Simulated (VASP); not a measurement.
# Rh (Fm-3m) in VASP: single point with LDA

Aim: the single point of Rh with LDA.

All numbers are computed with VASP 6.6.1; they aren't measurements. Logs are shortened: lines on timing, memory, paths and dates and some standing lists are left out, and cuts for length are marked.

### 1 The cell of the first run

It takes space group Fm-3m (No. 225, cubic). The conventional cell has a = 3.754 Å, b = 3.754 Å, c = 3.754 Å, α = 90.00°, β = 90.00°, γ = 90.00°. Rh (site symmetry m-3m) has 12 Rh at 2.65 Å within 3.5 Å.

### 2 Single point, LDA

The input, INCAR:

```
SYSTEM = Rh
PREC = Accurate
ENCUT = 500
EDIFF = 1E-6
ISMEAR = 0
SIGMA = 0.1
LREAL = .False.
LASPH = .True.
NELM = 120
ALGO = Normal
ISIF = 2
LWAVE = .False.
LCHARG = .False.
NBANDS = 14
GGA_COMPAT = .False.
```

The input, KPOINTS:

```
regular mesh
0
Gamma
  18 18 18
  0 0 0
```

The input, POSCAR:

```
Rh
1.0
    0.0000000000      1.8770649400      1.8770649400
    1.8770649400      0.0000000000      1.8770649400
    1.8770649400      1.8770649400      0.0000000000
Rh
1
Direct
    0.0000000000      0.0000000000      0.0000000000
```

Potentials or basis: VASP PAW LDA potentials, release 64 (Rh_pv).

Command:

```bash
> cat potpaw_LDA.64/Rh_pv/POTCAR > POTCAR
> mpirun -np 1 vasp_std > vasp.out
```

OUTCAR:

```text
SYSTEM = Rh
   PREC = Accurate
   ENCUT = 500
   EDIFF = 1E-6
   ISMEAR = 0
   LREAL = .False.
   LASPH = .True.
   NELM = 120
   ISIF = 2

 ion  position               nearest neighbor table
   1  0.000  0.000  0.000-

  LATTYP: Found a face centered cubic cell.
 ALAT       =     3.7541298800

  Lattice vectors:

 A1 = (   0.0000000000,   1.8770649400,   1.8770649400)
 A2 = (   1.8770649400,   0.0000000000,   1.8770649400)
 A3 = (   1.8770649400,   1.8770649400,   0.0000000000)

Analysis of symmetry for initial positions (statically):
=====================================================================
 Subroutine PRICEL returns:
 Original cell was already a primitive cell.

 Routine SETGRP: Setting up the symmetry group for a
 face centered cubic supercell.

 Subroutine GETGRP returns: Found 48 space group operations
 (whereof 48 operations were pure point group operations)
 out of a pool of 48 trial point group operations.

The static configuration has the point symmetry O_h .

Analysis of symmetry for dynamics (positions and initial velocities):
=====================================================================
 Subroutine PRICEL returns:
 Original cell was already a primitive cell.

 Routine SETGRP: Setting up the symmetry group for a
 face centered cubic supercell.

 Subroutine GETGRP returns: Found 48 space group operations
 (whereof 48 operations were pure point group operations)
 out of a pool of 48 trial point group operations.

The dynamic configuration has the point symmetry O_h .

 Subroutine INISYM returns: Found 48 space group operations
 (whereof 48 operations are pure point group operations),
 and found     1 'primitive' translations

----------------------------------------------------------------------------------------

                                     Primitive cell

  volume of cell :      13.2272

  direct lattice vectors                    reciprocal lattice vectors
     0.000000000  1.877064940  1.877064940    -0.266373309  0.266373309  0.266373309
     1.877064940  0.000000000  1.877064940     0.266373309 -0.266373309  0.266373309
     1.877064940  1.877064940  0.000000000     0.266373309  0.266373309 -0.266373309

  length of vectors
     2.654570696  2.654570696  2.654570696     0.461372106  0.461372106  0.461372106

  position of ions in fractional coordinates (direct lattice)
     0.000000000  0.000000000  0.000000000

  ion indices of the primitive-cell ions
   primitive index   ion index
                 1           1

----------------------------------------------------------------------------------------

 KPOINTS: regular mesh

Automatic generation of k-mesh.
 Grid dimensions read from file:
 generate k-points for:   18   18   18

 Generating k-lattice:

  Cartesian coordinates                     Fractional coordinates (reciprocal lattice)
    -0.014798517  0.014798517  0.014798517     0.055555556  0.000000000  0.000000000
     0.014798517 -0.014798517  0.014798517     0.000000000  0.055555556  0.000000000
     0.014798517  0.014798517 -0.014798517     0.000000000  0.000000000  0.055555556

  Length of vectors
     0.025631784  0.025631784  0.025631784

  Shift w.r.t. Gamma in fractional coordinates (k-lattice)
     0.000000000  0.000000000  0.000000000

 Subroutine IBZKPT returns following result:
 ===========================================

 Found    195 irreducible k-points:

 Following reciprocal coordinates:
            Coordinates               Weight
  0.000000  0.000000  0.000000      1.000000
  0.055556  0.000000  0.000000      8.000000
  0.111111  0.000000  0.000000      8.000000
  0.166667  0.000000  0.000000      8.000000
  0.222222  0.000000  0.000000      8.000000
  0.277778  0.000000  0.000000      8.000000
[... 16 lines left out ...]
 -0.277778  0.055556  0.000000     24.000000
 -0.222222  0.055556  0.000000     24.000000
 [... further k-points ...]
   k-points           NKPTS =    195   k-points in BZ     NKDIM =    195   number of bands    NBANDS=     14
   number of dos      NEDOS =    301   number of ions     NIONS =      1
   total plane-waves  NPLWV =   8000
   dimension x,y,z NGX =    20 NGY =   20 NGZ =   20
   dimension x,y,z NGXF=    40 NGYF=   40 NGZF=   40
   ions per type =               1
   NGX,Y,Z   is equivalent  to a cutoff of  12.53, 12.53, 12.53 a.u.
   NGXF,Y,Z  is equivalent  to a cutoff of  25.05, 25.05, 25.05 a.u.
 SYSTEM =  Rh
   PREC   = accura    normal or accurate (medium, high low for compatibility)
   ISTART =      0    job   : 0-new  1-cont  2-samecut
   ICHARG =      2    charge: 1-file 2-atom 10-const
   ISPIN  =      1    spin polarized calculation?
   LNONCOLLINEAR =      F non collinear calculations
   LSORBIT =      F    spin-orbit coupling
   LASPH  =      T    aspherical Exc in radial PAW
   ENCUT  =  500.0 eV  36.75 Ry    6.06 a.u.   4.84  4.84  4.84*2*pi/ulx,y,z
   NELM   =    120;   NELMIN=  2; NELMDL= -5     # of ELM steps
   EDIFF  = 0.1E-05   stopping-criterion for ELM
   LREAL  =      F    real-space projection
   EDIFFG = 0.1E-04   stopping-criterion for IOM
   NSW    =      0    number of steps for IOM
   IBRION =     -1    ionic relax: 0-MD 1-quasi-New 2-CG
   NFREE  =      0    steps in history (QN), initial steepest desc. (CG)
   ISIF   =      2    stress and relaxation
   ISYM   =      2    0-nonsym 1-usesym 2-fastsym
   POTIM  = 0.5000    time-step for ionic-motion
   TEBEG  =    0.0;   TEEND  =   0.0 temperature during run
   PSTRESS=    0.0 pullay stress
   NELECT =      15.0000    total number of electrons
   NUPDOWN=      -1.0000    fix difference up-down
   EMIN   =  10.00;   EMAX   =-10.00  energy-range for DOS
   EFERMI =   0.00;   METHOD = LEGACY
   ISMEAR =     0;   SIGMA  =   0.10  broadening in eV -4-tet -1-fermi 0-gaus
   EFERMI_NEDOS =   21; number of points for ismear=-14 and -15
   IALGO  =     38    algorithm
   IMIX   =      4    mixing-type and parameters
     AMIX     =   0.40;   BMIX     =  1.00
     AMIX_MAG =   1.60;   BMIX_MAG =  1.00
  volume/ion in A,a.u.               =      13.23        89.26
  Fermi-wavevector in a.u.,A,eV,Ry     =   1.707193  3.226127 39.654288  2.914508
  Thomas-Fermi vector in A             =   2.786090
   LORBIT       =      0    0 simple, 1 ext, 2 COOP (PROOUT), +10 PAW based schemes
   GGA     = CA    functional components
   LHFCALC =     F    Hartree Fock is set to
   AEXX    =    0.0000 exact exchange contribution
   IVDW    =     0    specifies the selected vdW correction
   LEPSILON=     F    determine dielectric tensor
   LRPA    =     F    only Hartree local field effects (RPA)
 non-spin polarized calculation
 Gauss-broadening in eV      SIGMA  =   0.10
  energy-cutoff  :      500.00
  volume of cell :       13.23
 maximum number of plane-waves:       347
   NGX =  9   NGY =  9   NGZ =  9

 number of electron      15.0000002 magnetization

 Free energy of the ion-electron system (eV)
  ---------------------------------------------------
  ext. energy  EPLUGINS =         0.00000000
  ---------------------------------------------------
  free energy    TOTEN  =        -8.68684019 eV

  energy without entropy =       -8.68050399  energy(sigma->0) =       -8.68367209

 E-fermi :  12.4485     XC(G=0): -14.6000

 val. band max:       12.4405511999   @ k =   0.5000   0.2222   0.1111
 cond. band min:      12.4490830637   @ k =  -0.4444   0.3333   0.1667
 fundamental gap:      0.0085318638
 Fermi energy:        12.4484697138

 k-point     1 :       0.0000    0.0000    0.0000
  band No.  band energies     occupation
      1     -33.7961      2.00000
      2     -33.7961      2.00000
      3     -33.7961      2.00000
      4       4.1238      2.00000
      5       9.1366      2.00000
      6       9.1366      2.00000
      7       9.1366      2.00000
      8      11.3944      2.00000
      9      11.3944      2.00000
     10      28.3510      0.00000
     11      32.6705      0.00000
     12      33.9790      0.00000
     13      33.9790      0.00000
     14      33.9790      0.00000

 k-point     2 :       0.0556    0.0000    0.0000
  band No.  band energies     occupation
      1     -33.8229      2.00000
      2     -33.7997      2.00000
      3     -33.7997      2.00000
      4       4.2536      2.00000
      5       9.0770      2.00000
      6       9.1887      2.00000
      7       9.1887      2.00000
      8      11.3641      2.00000
      9      11.3641      2.00000
     10      28.5480      0.00000
     11      32.6694      0.00000
     12      33.2901      0.00000
     13      34.1751      0.00000
     14      34.1751      0.00000

 k-point     3 :       0.1111    0.0000    0.0000
  band No.  band energies     occupation
      1     -33.8994      2.00000
      2     -33.8100      2.00000
      3     -33.8100      2.00000
      4       4.6251      2.00000
      5       8.9284      2.00000
      6       9.3248      2.00000
      7       9.3248      2.00000
      8      11.2983      2.00000
      9      11.2983      2.00000
     10      29.0799      0.00000
     11      31.8424      0.00000
     12      32.6730      0.00000
     13      34.7451      0.00000
     14      34.7451      0.00000

 k-point     4 :       0.1667    0.0000    0.0000
  band No.  band energies     occupation
      1     -34.0156      2.00000
      2     -33.8256      2.00000
      3     -33.8256      2.00000
      4       5.1718      2.00000
      5       8.7868      2.00000
      6       9.4782      2.00000
      7       9.4782      2.00000
      8      11.2761      2.00000
      9      11.2761      2.00000
     10      29.7369      0.00000
     11      30.2441      0.00000
     12      32.6721      0.00000
     13      35.6341      0.00000
     14      35.6341      0.00000

 k-point     5 :       0.2222    0.0000    0.0000
  band No.  band energies     occupation
      1     -34.1565      2.00000
      2     -33.8447      2.00000
      3     -33.8447      2.00000
      4       5.7363      2.00000
      5       8.8382      2.00000
      6       9.5442      2.00000
      7       9.5442      2.00000
      8      11.4111      2.00000
      9      11.4111      2.00000
     10      28.5966      0.00000
     11      30.1618      0.00000
[... 276 lines left out ...]
 k-point    22 :      -0.3333    0.0556    0.0000
  band No.  band energies     occupation
      1     -34.4772      2.00000
      2     -33.9177      2.00000
      3     -33.8835      2.00000
      4       6.2148      2.00000
      5       9.2366      2.00000
      6       9.3504      2.00000
      7      10.3829      2.00000
      8      12.0714      2.00000
      9      12.9576      0.00000
     10      24.6375      0.00000
     11      29.0737      0.00000
     12      32.6718      0.00000
     13      34.5757      0.00000
     14      36.5615      0.00000

 k-point    23 :      -0.2778    0.0556    0.0000
  band No.  band energies     occupation
      1     -34.3507      2.00000
      2     -33.9007      2.00000
      3     -33.8633      2.00000
      4       6.2308      2.00000
      5       9.2936      2.00000
      6       9.5037      2.00000
      7       9.5275      2.00000
      8      11.5697      2.00000
      9      12.3861      1.62255
     10      26.4298      0.00000
     11      29.8070      0.00000
     12      32.6718      0.00000
     13      35.5002      0.00000
     14      37.8308      0.00000

 k-point    24 :      -0.2222    0.0556    0.0000
  band No.  band energies     occupation
      1     -34.2086      2.00000
      2     -33.8798      2.00000
      3     -33.8426      2.00000
      4       5.9959      2.00000
      5       8.7851      2.00000
      6       9.5590      2.00000
      7       9.6127      2.00000
      8      11.1739      2.00000
      9      11.9069      2.00000
     10      28.1314      0.00000
     11      30.2703      0.00000
     12      32.6719      0.00000
     13      35.7155      0.00000
     14      37.5302      0.00000

 [... further k-points ...]

------------------------ aborting loop because EDIFF is reached ----------------------------------------

  FORCE on cell =-STRESS in cart. coord.  units (eV):
  Direction    XX          YY          ZZ          XY          YZ          ZX
  --------------------------------------------------------------------------------------
  -------------------------------------------------------------------------------------
  Total        0.0708720      0.0708720      0.0708720      0.0000000     -0.0000000      0.0000000
  in kB        8.5845464      8.5845464      8.5845464      0.0000000     -0.0000000      0.0000000
  external PRESSURE =       8.5845464 kB  Pullay stress =       0.0000000 kB

 VOLUME and BASIS-vectors are now :
 -----------------------------------------------------------------------------
  energy-cutoff  :      500.00
  volume of cell :       13.23
      direct lattice vectors                 reciprocal lattice vectors
     0.000000000  1.877064940  1.877064940    -0.266373309  0.266373309  0.266373309
     1.877064940  0.000000000  1.877064940     0.266373309 -0.266373309  0.266373309
     1.877064940  1.877064940  0.000000000     0.266373309  0.266373309 -0.266373309

 POSITION                                       TOTAL-FORCE (eV/Angst)
 -----------------------------------------------------------------------------------
      0.00000      0.00000      0.00000         0.000000      0.000000      0.000000
 -----------------------------------------------------------------------------------
    total drift:                                0.000000     -0.000000     -0.000000

  FREE ENERGIE OF THE ION-ELECTRON SYSTEM (eV)
  ---------------------------------------------------
  free  energy   TOTEN  =        -8.6868401905 eV

  energy  without entropy=       -8.6805039918  energy(sigma->0) =       -8.68367209
```

Run time: 29 s. Hardware: 1 thread of Intel Xeon 8481C, shared host; peak memory 0.14 GiB.

Results:

```yaml
Free_energy: -8.6868 eV
Pressure: 0.9 GPa
Band_gap_on_the_k_mesh: zero (an odd number of electrons rules out a gap without spin polarisation)
```
